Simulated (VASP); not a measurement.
# Lu (Fd-3m) in VASP: notebook

Runs on Lu. Level: PBE. Tasks: single point.

Everything below comes from runs of VASP 6.6.1. Logs are shortened: lines on timing, memory, paths and dates and some standing lists are left out, and cuts for length are marked.

## Step 1: The cell of the first run

The structure is cubic, space group Fd-3m (No. 227). The conventional cell has a = 7.095 Å, b = 7.095 Å, c = 7.095 Å, α = 90.00°, β = 90.00°, γ = 90.00°. Lu (site symmetry -43m) has 4 Lu at 3.07 Å within 4.0 Å.

This isn't the form of Lu at room conditions, which is hcp.

## Step 2: Single point, PBE (44.64 Å³/atom)

The input, INCAR:

```
PREC     = Accurate       # precision mode
ENCUT    = 520            # plane-wave cutoff, eV
EDIFF    = 1E-6           # SCF threshold, eV
ISMEAR   = -1             # smearing method
SIGMA    = 0.1            # smearing width, eV
LREAL    = F              # projectors in reciprocal space
LASPH    = T              # aspherical terms in the spheres
NELM     = 80             # most SCF steps
ALGO     = Normal         # electronic algorithm
ISIF     = 2              # what is computed and relaxed
LWAVE    = F              # write WAVECAR
LCHARG   = F              # write CHGCAR
GGA      = PE             # functional
NBANDS   = 32             # bands
```

The input, KPOINTS:

```
Automatic mesh
0
Gamma
  8 8 8
```

The input, POSCAR:

```
Lu
1.0
    0.0000000000      3.5475071264      3.5475071264
    3.5475071264      0.0000000000      3.5475071264
    3.5475071264      3.5475071264      0.0000000000
Lu
2
Direct
    0.1250000000      0.1250000000      0.1250000000
    0.8750000000      0.8750000000      0.8750000000
```

Potentials or basis: VASP PAW PBE potentials, release 64 (Lu).

Run with:

```console
$ cat potpaw_PBE.64/Lu/POTCAR > POTCAR
$ mpirun -np 1 vasp_std > vasp.out
```

OUTCAR:

```text
PREC = Accurate
   ENCUT = 520
   EDIFF = 1E-6
   ISMEAR = -1
   LREAL = F
   LASPH = T
   NELM = 80
   ISIF = 2
   GGA = PE

 ion  position               nearest neighbor table
   1  0.125  0.125  0.125-   2 3.07   2 3.07   2 3.07   2 3.07
   2  0.875  0.875  0.875-   1 3.07   1 3.07   1 3.07   1 3.07

  LATTYP: Found a face centered cubic cell.
 ALAT       =     7.0950142528

  Lattice vectors:

 A1 = (   0.0000000000,   3.5475071264,   3.5475071264)
 A2 = (   3.5475071264,   0.0000000000,   3.5475071264)
 A3 = (   3.5475071264,   3.5475071264,   0.0000000000)

Analysis of symmetry for initial positions (statically):
=====================================================================
 Subroutine PRICEL returns:
 Original cell was already a primitive cell.

 Routine SETGRP: Setting up the symmetry group for a
 face centered cubic supercell.

 Subroutine GETGRP returns: Found 48 space group operations
 (whereof 12 operations were pure point group operations)
 out of a pool of 48 trial point group operations.

The static configuration has the point symmetry D_3d.
 The point group associated with its full space group is O_h .

Analysis of symmetry for dynamics (positions and initial velocities):
=====================================================================
 Subroutine PRICEL returns:
 Original cell was already a primitive cell.

 Routine SETGRP: Setting up the symmetry group for a
 face centered cubic supercell.

 Subroutine GETGRP returns: Found 48 space group operations
 (whereof 12 operations were pure point group operations)
 out of a pool of 48 trial point group operations.

The dynamic configuration has the point symmetry D_3d.
 The point group associated with its full space group is O_h .

 Subroutine INISYM returns: Found 48 space group operations
 (whereof 12 operations are pure point group operations),
 and found     1 'primitive' translations

----------------------------------------------------------------------------------------

                                     Primitive cell

  volume of cell :      89.2894

  direct lattice vectors                    reciprocal lattice vectors
     0.000000000  3.547507126  3.547507126    -0.140944044  0.140944044  0.140944044
     3.547507126  0.000000000  3.547507126     0.140944044 -0.140944044  0.140944044
     3.547507126  3.547507126  0.000000000     0.140944044  0.140944044 -0.140944044

  length of vectors
     5.016932691  5.016932691  5.016932691     0.244122245  0.244122245  0.244122245

  position of ions in fractional coordinates (direct lattice)
     0.125000000  0.125000000  0.125000000
     0.875000000  0.875000000  0.875000000

  ion indices of the primitive-cell ions
   primitive index   ion index
                 1           1
                 2           2

----------------------------------------------------------------------------------------

 KPOINTS: Automatic mesh

Automatic generation of k-mesh.
 Grid dimensions read from file:
 generate k-points for:    8    8    8

 Generating k-lattice:

  Cartesian coordinates                     Fractional coordinates (reciprocal lattice)
    -0.017618005  0.017618005  0.017618005     0.125000000  0.000000000  0.000000000
     0.017618005 -0.017618005  0.017618005     0.000000000  0.125000000  0.000000000
     0.017618005  0.017618005 -0.017618005     0.000000000  0.000000000  0.125000000

  Length of vectors
     0.030515281  0.030515281  0.030515281

  Shift w.r.t. Gamma in fractional coordinates (k-lattice)
     0.000000000  0.000000000  0.000000000

 Subroutine IBZKPT returns following result:
 ===========================================

 Found     29 irreducible k-points:

 Following reciprocal coordinates:
            Coordinates               Weight
  0.000000  0.000000  0.000000      1.000000
  0.125000  0.000000  0.000000      8.000000
  0.250000  0.000000  0.000000      8.000000
  0.375000  0.000000  0.000000      8.000000
  0.500000  0.000000  0.000000      4.000000
  0.125000  0.125000  0.000000      6.000000
[... 16 lines left out ...]
  0.500000  0.250000  0.125000     48.000000
 -0.375000  0.250000  0.125000     24.000000
 [... further k-points ...]
   k-points           NKPTS =     29   k-points in BZ     NKDIM =     29   number of bands    NBANDS=     32
   number of dos      NEDOS =    301   number of ions     NIONS =      2
   total plane-waves  NPLWV =  64000
   dimension x,y,z NGX =    40 NGY =   40 NGZ =   40
   dimension x,y,z NGXF=    80 NGYF=   80 NGZF=   80
   ions per type =               2
   NGX,Y,Z   is equivalent  to a cutoff of  13.25, 13.25, 13.25 a.u.
   NGXF,Y,Z  is equivalent  to a cutoff of  26.51, 26.51, 26.51 a.u.
 SYSTEM =  unknown system
   PREC   = accura    normal or accurate (medium, high low for compatibility)
   ISTART =      0    job   : 0-new  1-cont  2-samecut
   ICHARG =      2    charge: 1-file 2-atom 10-const
   ISPIN  =      1    spin polarized calculation?
   LNONCOLLINEAR =      F non collinear calculations
   LSORBIT =      F    spin-orbit coupling
   LASPH  =      T    aspherical Exc in radial PAW
   ENCUT  =  520.0 eV  38.22 Ry    6.18 a.u.   9.33  9.33  9.33*2*pi/ulx,y,z
   NELM   =     80;   NELMIN=  2; NELMDL= -5     # of ELM steps
   EDIFF  = 0.1E-05   stopping-criterion for ELM
   LREAL  =      F    real-space projection
   EDIFFG = 0.1E-04   stopping-criterion for IOM
   NSW    =      0    number of steps for IOM
   IBRION =     -1    ionic relax: 0-MD 1-quasi-New 2-CG
   NFREE  =      0    steps in history (QN), initial steepest desc. (CG)
   ISIF   =      2    stress and relaxation
   ISYM   =      2    0-nonsym 1-usesym 2-fastsym
   POTIM  = 0.5000    time-step for ionic-motion
   TEBEG  =    0.0;   TEEND  =   0.0 temperature during run
   PSTRESS=    0.0 pullay stress
   NELECT =      50.0000    total number of electrons
   NUPDOWN=      -1.0000    fix difference up-down
   EMIN   =  10.00;   EMAX   =-10.00  energy-range for DOS
   EFERMI =   0.00;   METHOD = LEGACY
   ISMEAR =    -1;   SIGMA  =   0.10  broadening in eV -4-tet -1-fermi 0-gaus
   EFERMI_NEDOS =   21; number of points for ismear=-14 and -15
   IALGO  =     38    algorithm
   IMIX   =      4    mixing-type and parameters
     AMIX     =   0.40;   BMIX     =  1.00
     AMIX_MAG =   1.60;   BMIX_MAG =  1.00
  volume/ion in A,a.u.               =      44.64       301.28
  Fermi-wavevector in a.u.,A,eV,Ry     =   1.349372  2.549943 24.773538  1.820804
  Thomas-Fermi vector in A             =   2.476964
   LORBIT       =      0    0 simple, 1 ext, 2 COOP (PROOUT), +10 PAW based schemes
   GGA     = PE    functional components
   LHFCALC =     F    Hartree Fock is set to
   AEXX    =    0.0000 exact exchange contribution
   IVDW    =     0    specifies the selected vdW correction
   LEPSILON=     F    determine dielectric tensor
   LRPA    =     F    only Hartree local field effects (RPA)
 non-spin polarized calculation
  energy-cutoff  :      520.00
  volume of cell :       89.29
 maximum number of plane-waves:      2450
 NGX is ok and might be reduce to    40

 number of electron      49.9999994 magnetization

 Free energy of the ion-electron system (eV)
  ---------------------------------------------------
  ext. energy  EPLUGINS =         0.00000000
  ---------------------------------------------------
  free energy    TOTEN  =        -5.06122310 eV

  energy without entropy =       -4.91546477  energy(sigma->0) =       -4.98834393

 E-fermi :   0.3085     XC(G=0):  -8.5850

 val. band max:        0.3010825431   @ k =  -0.2500   0.1250   0.0000
 cond. band min:       0.3149181521   @ k =  -0.1250   0.1250   0.0000
 fundamental gap:      0.0138356090
 Fermi energy:         0.3085102924

 k-point     1 :       0.0000    0.0000    0.0000
  band No.  band energies     occupation
      1     -56.7316      2.00000
      2     -56.6431      2.00000
      3     -27.5356      2.00000
      4     -27.5356      2.00000
      5     -27.5356      2.00000
      6     -27.1485      2.00000
[... 24 lines left out ...]
     31       2.3612      0.00000
     32       5.7449      0.00000

 k-point     2 :       0.1250    0.0000    0.0000
  band No.  band energies     occupation
      1     -56.7291      2.00000
      2     -56.6456      2.00000
      3     -27.5420      2.00000
      4     -27.5420      2.00000
      5     -27.5339      2.00000
      6     -27.1514      2.00000
[... 24 lines left out ...]
     31       2.3543      0.00000
     32       5.6891      0.00000

 k-point     3 :       0.2500    0.0000    0.0000
  band No.  band energies     occupation
      1     -56.7224      2.00000
      2     -56.6524      2.00000
      3     -27.5565      2.00000
      4     -27.5565      2.00000
      5     -27.5299      2.00000
      6     -27.1583      2.00000
[... 24 lines left out ...]
     31       2.4780      0.00000
     32       5.4798      0.00000

 k-point     4 :       0.3750    0.0000    0.0000
  band No.  band energies     occupation
      1     -56.7140      2.00000
      2     -56.6609      2.00000
      3     -27.5701      2.00000
      4     -27.5701      2.00000
      5     -27.5260      2.00000
      6     -27.1650      2.00000
[... 24 lines left out ...]
     31       2.8853      0.00000
     32       5.0218      0.00000

 k-point     5 :       0.5000    0.0000    0.0000
  band No.  band energies     occupation
      1     -56.7096      2.00000
      2     -56.6653      2.00000
      3     -27.5755      2.00000
      4     -27.5755      2.00000
      5     -27.5244      2.00000
      6     -27.1678      2.00000
[... 584 lines left out ...]
     31       2.9647      0.00000
     32       2.9647      0.00000

 k-point    22 :       0.3750    0.2500    0.1250
  band No.  band energies     occupation
      1     -56.7163      2.00000
      2     -56.6585      2.00000
      3     -27.5886      2.00000
      4     -27.5733      2.00000
      5     -27.4860      2.00000
      6     -27.2039      2.00000
[... 24 lines left out ...]
     31       2.6185      0.00000
     32       4.6190      0.00000

 k-point    23 :       0.5000    0.2500    0.1250
  band No.  band energies     occupation
      1     -56.7079      2.00000
      2     -56.6670      2.00000
      3     -27.6060      2.00000
      4     -27.5853      2.00000
      5     -27.4625      2.00000
      6     -27.2286      2.00000
[... 24 lines left out ...]
     31       3.0873      0.00000
     32       4.1094      0.00000

 k-point    24 :      -0.3750    0.2500    0.1250
  band No.  band energies     occupation
      1     -56.7031      2.00000
      2     -56.6718      2.00000
      3     -27.6121      2.00000
      4     -27.5909      2.00000
      5     -27.4515      2.00000
      6     -27.2400      2.00000
[... 24 lines left out ...]
     31       3.0687      0.00000
     32       4.3458      0.00000

 [... further k-points ...]

------------------------ aborting loop because EDIFF is reached ----------------------------------------

  FORCE on cell =-STRESS in cart. coord.  units (eV):
  Direction    XX          YY          ZZ          XY          YZ          ZX
  --------------------------------------------------------------------------------------
  -------------------------------------------------------------------------------------
  Total        0.9520002      0.9520002      0.9520002      0.0000000      0.0000000      0.0000000
  in kB       17.0823566     17.0823566     17.0823566      0.0000000      0.0000000      0.0000000
  external PRESSURE =      17.0823566 kB  Pullay stress =       0.0000000 kB

 VOLUME and BASIS-vectors are now :
 -----------------------------------------------------------------------------
  energy-cutoff  :      520.00
  volume of cell :       89.29
      direct lattice vectors                 reciprocal lattice vectors
     0.000000000  3.547507126  3.547507126    -0.140944044  0.140944044  0.140944044
     3.547507126  0.000000000  3.547507126     0.140944044 -0.140944044  0.140944044
     3.547507126  3.547507126  0.000000000     0.140944044  0.140944044 -0.140944044

 POSITION                                       TOTAL-FORCE (eV/Angst)
 -----------------------------------------------------------------------------------
      0.88688      0.88688      0.88688        -0.000000     -0.000000     -0.000000
      6.20814      6.20814      6.20814         0.000000      0.000000      0.000000
 -----------------------------------------------------------------------------------
    total drift:                                0.000000      0.000000     -0.000000

  FREE ENERGIE OF THE ION-ELECTRON SYSTEM (eV)
  ---------------------------------------------------
  free  energy   TOTEN  =        -5.0612230971 eV

  energy  without entropy=       -4.9154647663  energy(sigma->0) =       -4.98834393
```

Run time: 2.2 min. Hardware: 1 thread of Intel Xeon Platinum 8259CL at 2.50GHz (Skylake/Cascade Lake), shared host; peak memory 0.27 GiB.

Results:

```yaml
Free_energy: -5.0612 eV
Pressure: 1.7 GPa
Band_gap_on_the_k_mesh: zero (bands 25 and 26 overlap by 1.25 eV)
```

Levels at points of the mesh, in eV from the Fermi level:
```
           k point  band 21  band 22  band 23  band 24  band 25  band 26  band 27  band 28  band 29  band 30
(0.00, 0.00, 0.00)    -5.66    -5.66    -4.60     0.33     0.33     0.57     0.57     0.57     2.05     2.05
(0.50, 0.00, 0.00)    -5.67    -5.66    -2.83    -0.91     0.25     0.25     0.33     0.76     0.76     2.88
(0.50, 0.50, 0.00)    -5.68    -5.68    -1.33    -1.33    -0.67    -0.67     0.93     0.93     2.44     2.44
```

Caveat: spin-orbit coupling is left out, which moves the levels of the heavy elements.

## Step 3: Single point, PBE (46.67 Å³/atom)

This run uses another cell than the first one, of 46.67 Å³/atom.

The input, INCAR:

```
SYSTEM = Lu
PREC = Accurate
ENCUT = 520
EDIFF = 1E-7
ISMEAR = -1
SIGMA = 0.1
LREAL = .FALSE.
LASPH = .TRUE.
NELM = 100
ALGO = Normal
ISIF = 2
LWAVE = .FALSE.
LCHARG = .FALSE.
GGA = PE
NBANDS = 32
```

The input, KPOINTS:

```
regular mesh
0
G
  8 8 8
  0 0 0
```

The input, POSCAR:

```
Lu
1.0
    0.0000000000      3.6004628012      3.6004628012
    3.6004628012      0.0000000000      3.6004628012
    3.6004628012      3.6004628012      0.0000000000
Lu
2
Direct
    0.1250000000      0.1250000000      0.1250000000
    0.8750000000      0.8750000000      0.8750000000
```

Potentials or basis: VASP PAW PBE potentials, release 64 (Lu).

Run with:

```console
$ cat potpaw_PBE.64/Lu/POTCAR > POTCAR
$ mpirun -np 1 vasp_std > vasp.out
```

Wall time 2.6 min (1 thread of Intel Xeon Platinum 8259CL at 2.50GHz (Skylake/Cascade Lake), shared host); peak memory 0.27 GiB.

The run converged. Its results:

```
Free energy            : -5.0980 eV
Pressure               : 1.1 GPa
Band gap on the k mesh : zero (bands 25 and 26 overlap by 1.18 eV)
```

Levels at points of the mesh, in eV from the Fermi level:
```csv
k point,band 20,band 21,band 22,band 23,band 24,band 25,band 26,band 27,band 28,band 29
"(0.00, 0.00, 0.00)",-5.73,-5.73,-5.72,-4.55,0.35,0.35,0.53,0.53,0.53,1.97
"(0.50, 0.00, 0.00)",-5.74,-5.73,-5.73,-2.86,-0.94,0.28,0.28,0.30,0.73,0.73
"(0.50, 0.50, 0.00)",-5.74,-5.74,-5.74,-1.41,-1.41,-0.61,-0.61,0.89,0.89,2.37
```

Caveat: spin-orbit coupling is left out, which moves the levels of the heavy elements.

The gap in the log of VASP goes by the Fermi energy; the results here count the filled bands.